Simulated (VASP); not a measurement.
The system is BiH.

```
Bi H
1.0
     3.28422    0.00000    0.00000
    -1.64211    2.84422    0.00000
     0.00000    0.00000    4.15485
Bi H
1 1
Direct
  0.00000 0.00000 0.00000
  0.66667 0.33333 0.00000
```

The cell was generated, and may not be a known phase.

| Item | Value |
| --- | --- |
| Program | VASP 6.6.1 |
| Task | relaxation of cell and atoms |
| Functional | PBE |
| Potentials or basis | VASP PAW PBE potentials, release 64 (Bi_d, H) |
| Cutoff | 500 eV |
| k mesh | 6 × 6 × 4 |
| Occupations | gaussian, width 0.1 eV |
| Spin | no spin polarisation |

At the start: pressure 20.9 GPa; volume 19.41 Å³/atom.

Question: Where does the relaxation end?

Answer: Over 12 steps the energy falls by 581.3 meV/atom and the volume is 21.51 Å³/atom (+10.8 %); space group P-6m2 (No. 187, to 0.1 Å) before and after.

The path:
| step | energy change (eV) | largest force (eV/Å) | pressure (GPa) | volume (Å³) |
| --- | --- | --- | --- | --- |
| 1 | 0.0000 | 0.0000 | 20.85 | 38.81 |
| 2 | -0.9347 | 0.0000 | -4.81 | 54.01 |
| 3 | -0.9903 | 0.0000 | -1.76 | 49.57 |
| 4 | -0.9924 | 0.0000 | -2.43 | 50.29 |
| 5 | -0.9923 | 0.0000 | -2.21 | 50.05 |
| 6 | -1.0703 | 0.0000 | -2.15 | 48.02 |
| 7 | -1.1267 | 0.0000 | 0.62 | 41.84 |
| 8 | -1.1557 | 0.0000 | -1.25 | 44.63 |
| 9 | -1.1598 | 0.0000 | -0.88 | 43.94 |
| 10 | -1.1598 | 0.0000 | -0.80 | 43.82 |
| 11 | -1.1622 | 0.0000 | 0.33 | 42.77 |
| 12 | -1.1625 | 0.0000 | 0.05 | 43.01 |

Final structure:
```cif
data_structure
_symmetry_space_group_name_H-M 'P 1'
_symmetry_Int_Tables_number 1
_cell_length_a 3.7605
_cell_length_b 3.7605
_cell_length_c 3.5123
_cell_angle_alpha 90.000
_cell_angle_beta 90.000
_cell_angle_gamma 120.000
_cell_volume 43.01
loop_
_atom_site_label
_atom_site_type_symbol
_atom_site_fract_x
_atom_site_fract_y
_atom_site_fract_z
_atom_site_occupancy
Bi1 Bi 0.00000 0.00000 0.00000 1
H1 H 0.66667 0.33333 0.00000 1
```

Caveat: the k points lie up to 0.45 Å⁻¹ apart in the final cell, too coarse for converged energies and pressures of a metal; a cell axis changed by over 15 % at a fixed basis, so the end point is rough.

Timing: the PBE cell relaxation behind this (2 atoms in its input) took 66 s on one MPI rank of Intel Xeon 8481C. Launch command: `mpirun -np 1 vasp_std > vasp.out`. The host was shared with other jobs.
